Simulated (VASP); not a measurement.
# CuAu (Cm) in VASP: further runs

The runs below take CuAu through electric field gradients, with PBEsol.

Everything below comes from runs of VASP 6.6.1. Logs are shortened: lines on timing, memory, paths and dates and some standing lists are left out, and cuts for length are marked.

## (1) The cell of the first run

The structure is monoclinic, space group Cm (No. 8). Conventional cell: a = 4.032 Å, b = 4.032 Å, c = 3.582 Å, α = 90.00°, β = 90.00°, γ = 90.00°. Within 2.7 Å of Cu (site symmetry m) lie 4 Au at 2.05 to 2.70 Å. Au (site symmetry m) has 4 Cu at 2.05 to 2.70 Å within 2.7 Å.

## (2) Electric field gradients, PBEsol (shortest bond scaled by 0.76)

INCAR reads:

```
PREC = Accurate
ENCUT = 610
EDIFF = 1E-8
ISMEAR = -1
SIGMA = 0.05
LREAL = False
LASPH = True
NELM = 120
ALGO = Normal
ISIF = 2
LWAVE = False
LCHARG = False
GGA = PS
LEFG = True
NBANDS = 26
GGA_COMPAT = False
```

KPOINTS reads:

```
Automatic mesh
0
Gamma
  11 11 8
```

POSCAR reads:

```
CuAu
1.0
    2.8507024026      0.0000000000      0.0000000000
    0.0000000000      2.8507024026      0.0000000000
    0.0000000000      0.0000000000      3.5816088600
Cu Au
1 1
Direct
    0.4400000000      0.4400000000      0.4400000000
    0.0600000000      0.0600000000      0.0600000000
```

Potentials or basis: VASP PAW PBE potentials, release 64 (Cu_sv_GW, Au_sv_GW).

Launch:

```bash
$ cat potpaw_PBE.64/Cu_sv_GW/POTCAR potpaw_PBE.64/Au_sv_GW/POTCAR > POTCAR
$ mpirun -np 1 vasp_std > vasp.out
```

OUTCAR:

```text
PREC = Accurate
   ENCUT = 610
   EDIFF = 1E-8
   ISMEAR = -1
   LREAL = False
   LASPH = True
   NELM = 120
   ISIF = 2
   GGA = PS

 ion  position               nearest neighbor table
   1  0.440  0.440  0.440-   2 2.05   2 2.48   2 2.48   2 2.70   2 2.85
   2  0.060  0.060  0.060-   1 2.05   1 2.48   1 2.48   1 2.70   1 2.85

  LATTYP: Found a simple tetragonal cell.
 ALAT       =     2.8507024026
 C/A-ratio  =     1.2563952157

  Lattice vectors:

 A1 = (   2.8507024026,   0.0000000000,   0.0000000000)
 A2 = (   0.0000000000,   2.8507024026,   0.0000000000)
 A3 = (   0.0000000000,   0.0000000000,   3.5816088600)

Analysis of symmetry for initial positions (statically):
=====================================================================
 Subroutine PRICEL returns:
 Original cell was already a primitive cell.

 Routine SETGRP: Setting up the symmetry group for a
 simple tetragonal supercell.

 Subroutine GETGRP returns: Found  2 space group operations
 (whereof  2 operations were pure point group operations)
 out of a pool of 16 trial point group operations.

The static configuration has the point symmetry C_1h.

Analysis of symmetry for dynamics (positions and initial velocities):
=====================================================================
 Subroutine PRICEL returns:
 Original cell was already a primitive cell.

 Routine SETGRP: Setting up the symmetry group for a
 simple tetragonal supercell.

 Subroutine GETGRP returns: Found  2 space group operations
 (whereof  2 operations were pure point group operations)
 out of a pool of 16 trial point group operations.

The dynamic configuration has the point symmetry C_1h.

 Subroutine INISYM returns: Found  2 space group operations
 (whereof  2 operations are pure point group operations),
 and found     1 'primitive' translations

----------------------------------------------------------------------------------------

                                     Primitive cell

  volume of cell :      29.1060

  direct lattice vectors                    reciprocal lattice vectors
[... 118 lines left out ...]
 non-spin polarized calculation
  energy-cutoff  :      610.00
  volume of cell :       29.11
 maximum number of plane-waves:      1011
   NGX = 11   NGY = 11   NGZ = 15

 number of electron      38.0000000 magnetization

 Free energy of the ion-electron system (eV)
  ---------------------------------------------------
  ext. energy  EPLUGINS =         0.00000000
  ---------------------------------------------------
  free energy    TOTEN  =        -5.95609670 eV

  energy without entropy =       -5.95102739  energy(sigma->0) =       -5.95356205

 E-fermi :   8.3297     XC(G=0): -13.3363

 val. band max:        8.3265229526   @ k =  -0.4545  -0.3636   0.1250
 cond. band min:       8.3366080012   @ k =  -0.4545   0.0000   0.1250
 fundamental gap:      0.0100850486
 Fermi energy:         8.3296756135

 k-point     1 :       0.0000    0.0000    0.0000
  band No.  band energies     occupation
      1    -103.9035      2.00000
      2     -98.0402      2.00000
      3     -61.6014      2.00000
      4     -61.4287      2.00000
      5     -61.4082      2.00000
      6     -49.4257      2.00000
[... 685 lines left out ...]
     25      21.7248      0.00000
     26      22.8710      0.00000

 [... further k-points ...]

------------------------ aborting loop because EDIFF is reached ----------------------------------------

  FORCE on cell =-STRESS in cart. coord.  units (eV):
  Direction    XX          YY          ZZ          XY          YZ          ZX
  --------------------------------------------------------------------------------------
  -------------------------------------------------------------------------------------
  Total        4.9145709      4.9145709      6.9848000      3.3689911      5.3669039      5.3669038
  in kB      270.5292724    270.5292724    384.4878671    185.4507191    295.4285611    295.4285582
  external PRESSURE =     308.5154707 kB  Pullay stress =       0.0000000 kB

 VOLUME and BASIS-vectors are now :
 -----------------------------------------------------------------------------
  energy-cutoff  :      610.00
  volume of cell :       29.11
      direct lattice vectors                 reciprocal lattice vectors
     2.850702403  0.000000000  0.000000000     0.350790738  0.000000000  0.000000000
     0.000000000  2.850702403  0.000000000     0.000000000  0.350790738  0.000000000
     0.000000000  0.000000000  3.581608860     0.000000000  0.000000000  0.279204134

 POSITION                                       TOTAL-FORCE (eV/Angst)
 -----------------------------------------------------------------------------------
      1.25431      1.25431      1.57591         4.233196      4.233196      6.669584
      0.17104      0.17104      0.21490        -4.233196     -4.233196     -6.669584
 -----------------------------------------------------------------------------------
    total drift:                                0.000531      0.000531      0.000588

  FREE ENERGIE OF THE ION-ELECTRON SYSTEM (eV)
  ---------------------------------------------------
  free  energy   TOTEN  =        -5.9560967030 eV

  energy  without entropy=       -5.9510273870  energy(sigma->0) =       -5.95356205

 Electric field gradients (V/A^2)
---------------------------------------------------------------------
 ion       V_xx      V_yy      V_zz      V_xy      V_xz      V_yz
---------------------------------------------------------------------
   1       3.725     3.725    -7.450    -0.760    -5.698    -5.698
   2     -40.277   -40.277    80.554    24.292    18.864    18.864
---------------------------------------------------------------------

 Electric field gradients after diagonalization (V/A^2)
 (convention: |V_zz| > |V_xx| > |V_yy|)
----------------------------------------------------------------------
 ion       V_xx      V_yy      V_zz     asymmetry (V_yy - V_xx)/ V_zz
----------------------------------------------------------------------
   1       7.352     4.486   -11.838       0.242
   2     -64.569   -22.867    87.436       0.477
----------------------------------------------------------------------

           NMR quadrupolar parameters

 Cq : quadrupolar parameter    Cq=e*Q*V_zz/h
 eta: asymmetry parameters     (V_yy - V_xx)/ V_zz
 Q  : nuclear electric quadrupole moment in mb (millibarn)
----------------------------------------------------------------------
 ion       Cq(MHz)       eta       Q (mb)
----------------------------------------------------------------------
   1      -0.029       0.242       1.000
   2       0.211       0.477       1.000
----------------------------------------------------------------------
```

OSZICAR:

```text
N       E                     dE             d eps       ncg     rms          rms(c)
DAV:   1     0.806810469301E+03    0.80681E+03   -0.25472E+04 20330   0.408E+03
DAV:   2     0.783915488599E+02   -0.72842E+03   -0.69874E+03 21122   0.120E+03
DAV:   3    -0.359714909351E+01   -0.81989E+02   -0.78429E+02 24200   0.471E+02
DAV:   4    -0.799125697504E+01   -0.43941E+01   -0.43608E+01 25484   0.121E+02
DAV:   5    -0.818239545922E+01   -0.19114E+00   -0.19106E+00 23870   0.178E+01    0.159E+01
DAV:   6    -0.601127300993E+01    0.21711E+01   -0.71450E+00 24580   0.660E+01    0.151E+01
DAV:   7    -0.598543104626E+01    0.25842E-01   -0.50271E-01 24094   0.230E+01    0.870E+00
DAV:   8    -0.601829756648E+01   -0.32867E-01   -0.37987E-01 25424   0.416E+01    0.234E+00
DAV:   9    -0.595400812694E+01    0.64289E-01   -0.21082E-01 17138   0.364E+01    0.421E-01
DAV:  10    -0.595627841278E+01   -0.22703E-02   -0.30591E-02 27960   0.366E+00    0.252E-01
DAV:  11    -0.595610030434E+01    0.17811E-03   -0.10565E-03 25712   0.190E+00    0.433E-02
DAV:  12    -0.595610102215E+01   -0.71781E-06   -0.10767E-04 28064   0.279E-01    0.451E-02
DAV:  13    -0.595609817878E+01    0.28434E-05   -0.83984E-06 27966   0.161E-01    0.206E-02
DAV:  14    -0.595609683197E+01    0.13468E-05   -0.30134E-06 28062   0.989E-02    0.842E-03
DAV:  15    -0.595609670894E+01    0.12303E-06   -0.59693E-07 27956   0.330E-02    0.382E-03
DAV:  16    -0.595609670298E+01    0.59536E-08   -0.89375E-08 19718   0.174E-02
   1 F= -.59560967E+01 E0= -.59535620E+01  d E =-.506932E-02
```

stdout:

```text
POSCAR found type information on POSCAR CuAu
 POSCAR found :  2 types and       2 ions
 scaLAPACK will be used
 -----------------------------------------------------------------------------
|                                                                             |
|                                                                             |
|     You enforced a specific xc type in the INCAR file but a different       |
|     I HOPE YOU KNOW WHAT YOU ARE DOING!                                     |
|                                                                             |
 -----------------------------------------------------------------------------

 LDA part: xc-table for (Slater+PW92), standard interpolation
 POSCAR, INCAR and KPOINTS ok, starting setup
 FFT: planning ... GRIDC
 FFT: planning ... GRID_SOFT
 FFT: planning ... GRID
 WAVECAR not read
 entering main loop
ion   1

ion   2
```

Wall time 2.2 min (1 thread of Intel Xeon 6975P-C (Granite Rapids), shared host); peak memory 0.41 GiB.

What came out:

```
Free energy                             : -5.9561 eV
Pressure                                : 30.9 GPa
Largest force                           : 8.962 eV/Å
Band gap on the k mesh                  : zero (bands 19 and 20 overlap by 4.73 eV)
Largest electric field gradient by atom : Cu -11.8; Au +87.4 V/Å²
```

Forces on the atoms (eV/Å):
```
Cu   4.233  4.233  6.670
Au  -4.233 -4.233 -6.670
```

Stress tensor (GPa, compression positive):
```
27.05 18.55 29.54
18.55 27.05 29.54
29.54 29.54 38.45
```

Levels at points of the mesh, in eV from the Fermi level:
```csv
k point,band 17,band 18,band 19,band 20,band 21,band 22
"(0.00, 0.00, 0.00)",-2.26,-2.16,-1.01,3.65,7.70,10.20
"(0.00, 0.00, 0.50)",-2.30,-2.20,-1.62,-1.29,12.04,12.54
```

Electric field gradients, principal values (V/Å²):
| atom | least | middle | greatest (by size) |
| --- | --- | --- | --- |
| 1 Cu | 4.486 | 7.352 | -11.838 |
| 2 Au | -22.867 | -64.569 | 87.436 |

Caveat: the cell differs from its parent crystal (shortest bond scaled by 0.76); the stress differs along the axes, from 27 to 38 GPa; without QUAD_EFG the Cq values of the log hold for a quadrupole moment of 1 mb, not for the nuclei; the PAW data sets were made with another functional, which shifts forces and pressure a little; spin-orbit coupling is left out, which moves the levels of the heavy elements.

## (3) Electric field gradients, PBEsol (shortest bond scaled by 0.58)

INCAR reads:

```
SYSTEM = CuAu
PREC = Accurate ; ENCUT = 610
EDIFF = 1E-8 ; ISMEAR = -1
SIGMA = 0.05 ; LREAL = .FALSE.
LASPH = .TRUE. ; NELM = 120
ALGO = Normal ; ISIF = 2
LWAVE = .FALSE. ; LCHARG = .FALSE.
GGA = PS ; LEFG = .TRUE.
NBANDS = 26 ; GGA_COMPAT = .FALSE.
```

KPOINTS reads:

```
regular mesh
0
G
  11 11 8
  0 0 0
```

POSCAR reads:

```
CuAu
1.0
    2.8507024026      0.0000000000      0.0000000000
    0.0000000000      2.8507024026      0.0000000000
    0.0000000000      0.0000000000      3.5816088600
Cu Au
1 1
Direct
    0.3950000000      0.3950000000      0.3950000000
    0.1050000000      0.1050000000      0.1050000000
```

Potentials or basis: VASP PAW PBE potentials, release 64 (Cu_sv_GW, Au_sv_GW).

Launch:

```bash
$ cat potpaw_PBE.64/Cu_sv_GW/POTCAR potpaw_PBE.64/Au_sv_GW/POTCAR > POTCAR
$ mpirun -np 1 vasp_std > vasp.out
```

OUTCAR:

```text
SYSTEM = CuAu
   PREC = Accurate
   ENCUT = 610
   EDIFF = 1E-8
   ISMEAR = -1
   LREAL = .FALSE.
   LASPH = .TRUE.
   NELM = 120
   ISIF = 2
   GGA = PS

 ion  position               nearest neighbor table
   1  0.395  0.395  0.395-   2 1.56   2 2.42   2 2.42   2 2.80
   2  0.105  0.105  0.105-   1 1.56   1 2.42   1 2.42   1 2.80

  LATTYP: Found a simple tetragonal cell.
 ALAT       =     2.8507024026
 C/A-ratio  =     1.2563952157

  Lattice vectors:

 A1 = (   2.8507024026,   0.0000000000,   0.0000000000)
 A2 = (   0.0000000000,   2.8507024026,   0.0000000000)
[... 907 lines left out ...]
  ---------------------------------------------------
  free  energy   TOTEN  =         8.2861335520 eV

  energy  without entropy=        8.2909303296  energy(sigma->0) =        8.28853194

 Electric field gradients (V/A^2)
---------------------------------------------------------------------
 ion       V_xx      V_yy      V_zz      V_xy      V_xz      V_yz
---------------------------------------------------------------------
   1      -4.985    -4.985     9.971    33.977    45.267    45.267
   2     -99.349   -99.349   198.699   199.705   237.286   237.286
---------------------------------------------------------------------

 Electric field gradients after diagonalization (V/A^2)
 (convention: |V_zz| > |V_xx| > |V_yy|)
----------------------------------------------------------------------
 ion       V_xx      V_yy      V_zz     asymmetry (V_yy - V_xx)/ V_zz
----------------------------------------------------------------------
   1     -45.238   -38.962    84.200       0.075
   2    -299.055  -189.630   488.684       0.224
----------------------------------------------------------------------

           NMR quadrupolar parameters

 Cq : quadrupolar parameter    Cq=e*Q*V_zz/h
 eta: asymmetry parameters     (V_yy - V_xx)/ V_zz
 Q  : nuclear electric quadrupole moment in mb (millibarn)
----------------------------------------------------------------------
 ion       Cq(MHz)       eta       Q (mb)
----------------------------------------------------------------------
   1       0.204       0.075       1.000
   2       1.182       0.224       1.000
----------------------------------------------------------------------
```

OSZICAR:

```text
N       E                     dE             d eps       ncg     rms          rms(c)
DAV:   1     0.855830193360E+03    0.85583E+03   -0.26985E+04 20348   0.432E+03
DAV:   2     0.971874990423E+02   -0.75864E+03   -0.72858E+03 21096   0.121E+03
DAV:   3     0.114924672267E+02   -0.85695E+02   -0.82104E+02 23576   0.490E+02
DAV:   4     0.651843030700E+01   -0.49740E+01   -0.49354E+01 25416   0.128E+02
DAV:   5     0.629427106248E+01   -0.22416E+00   -0.22408E+00 23744   0.194E+01    0.473E+01
DAV:   6     0.812410738441E+01    0.18298E+01   -0.60624E+00 25964   0.605E+01    0.379E+01
DAV:   7     0.813095795976E+01    0.68506E-02   -0.18456E+00 21926   0.113E+02    0.152E+01
DAV:   8     0.803362185342E+01   -0.97336E-01   -0.33734E+00 19104   0.154E+02    0.616E+00
DAV:   9     0.829236992685E+01    0.25875E+00   -0.89688E-01 17906   0.907E+01    0.152E+00
DAV:  10     0.828487517071E+01   -0.74948E-02   -0.10407E-01 27864   0.642E+00    0.492E-01
DAV:  11     0.828612065467E+01    0.12455E-02   -0.29389E-03 28002   0.390E+00    0.184E-01
DAV:  12     0.828609828193E+01   -0.22373E-04   -0.74158E-04 28080   0.172E+00    0.773E-02
DAV:  13     0.828613365166E+01    0.35370E-04   -0.27473E-04 28056   0.104E+00    0.184E-02
DAV:  14     0.828613360033E+01   -0.51330E-07   -0.18546E-05 28064   0.110E-01    0.929E-03
DAV:  15     0.828613350861E+01   -0.91719E-07   -0.88853E-07 27912   0.282E-02    0.572E-03
DAV:  16     0.828613352802E+01    0.19410E-07   -0.10562E-07 21466   0.258E-02    0.235E-03
DAV:  17     0.828613355037E+01    0.22344E-07   -0.16984E-08  9080   0.120E-02    0.113E-03
DAV:  18     0.828613355201E+01    0.16444E-08   -0.28458E-08 12252   0.453E-03
   1 F= 0.82861336E+01 E0= 0.82885319E+01  d E =-.479678E-02
```

It took 3.9 min on 1 thread of Intel Xeon 6975P-C (Granite Rapids), shared host; peak memory 0.42 GiB.

What came out:

| Item | Value |
| --- | --- |
| Free energy | 8.2861 eV |
| Pressure | 207.6 GPa |
| Largest force | 69.449 eV/Å |
| Band gap on the k mesh | zero (bands 19 and 20 overlap by 2.88 eV) |
| Largest electric field gradient by atom | Cu +84.2; Au +488.7 V/Å² |

Forces on the atoms (eV/Å):
```
Cu   35.936  35.936  47.333
Au  -35.936 -35.936 -47.333
```

Stress tensor (GPa, compression positive):
```
179.60 154.90 205.20
154.90 179.60 205.20
205.20 205.20 263.50
```

Levels at points of the mesh, in eV from the Fermi level:
| k point | band 15 | band 16 | band 17 | band 18 | band 19 | band 20 | band 21 | band 22 | band 23 | band 24 |
| --- | --- | --- | --- | --- | --- | --- | --- | --- | --- | --- |
| (0.00, 0.00, 0.00) | -3.79 | -3.34 | -2.34 | -1.77 | -0.06 | 4.80 | 6.39 | 11.07 | 11.97 | 13.24 |
| (0.00, 0.00, 0.50) | -4.50 | -3.92 | -3.05 | -1.42 | -1.08 | -0.12 | 11.39 | 12.24 | 13.28 | 13.78 |

Electric field gradients, principal values (V/Å²):
| atom | least | middle | greatest (by size) |
| --- | --- | --- | --- |
| 1 Cu | -38.962 | -45.238 | 84.200 |
| 2 Au | -189.630 | -299.055 | 488.684 |

Caveat: the cell differs from its parent crystal (shortest bond scaled by 0.58); atoms lie so close that the PAW spheres overlap strongly, which falsifies energies and pressures; the stress differs along the axes, from 180 to 263 GPa; without QUAD_EFG the Cq values of the log hold for a quadrupole moment of 1 mb, not for the nuclei; the PAW data sets were made with another functional, which shifts forces and pressure a little; spin-orbit coupling is left out, which moves the levels of the heavy elements.

The gap in the log of VASP goes by the Fermi energy; the results here count the filled bands.